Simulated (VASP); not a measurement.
# SiSeS: single point with LDA

System: SiSeS, a slab with vacuum.

```xyz
3
Lattice="3.2459 0.0000 0.0000 -1.6229 2.8110 0.0000 0.0000 0.0000 29.5720" Properties=species:S:1:pos:R:3 pbc="T T T"
Si    0.0000    1.8740    9.0863
S     1.6229    0.9370   10.4955
Se    1.6229    0.9370    7.4182
```

```
Program             : VASP 6.6.1
Task                : single point
Functional          : LDA
Potentials or basis : VASP PAW LDA potentials, release 64 (Si, S, Se)
Cutoff              : 520 eV
k mesh              : 12 × 12 × 1
Occupations         : fermi-dirac, width 0.02 eV
Spin                : no spin polarisation
```

* Largest force: 0.046 eV/Å
* Band gap on the k mesh: zero (bands 8 and 9 overlap by 1.08 eV)

Forces in eV/Å, atoms in the order of the input:
```
Si   0.000  0.000  0.046
S    0.000  0.000 -0.013
Se   0.000  0.000 -0.033
```

Levels at points of the mesh, in eV from the Fermi level:
| k point | band 5 | band 6 | band 7 | band 8 | band 9 | band 10 | band 11 | band 12 |
| --- | --- | --- | --- | --- | --- | --- | --- | --- |
| (0.00, 0.00, 0.00) | -1.43 | -1.43 | 0.71 | 0.71 | 1.71 | 3.85 | 3.85 | 4.18 |
| (0.50, 0.00, 0.00) | -5.03 | -3.31 | -1.15 | -1.05 | -0.38 | 1.26 | 3.65 | 5.12 |

It took 49 s on 1 thread of Intel(R) Xeon(R) 6975P-C (Granite Rapids), on a shared host, peak memory 0.31 GiB.
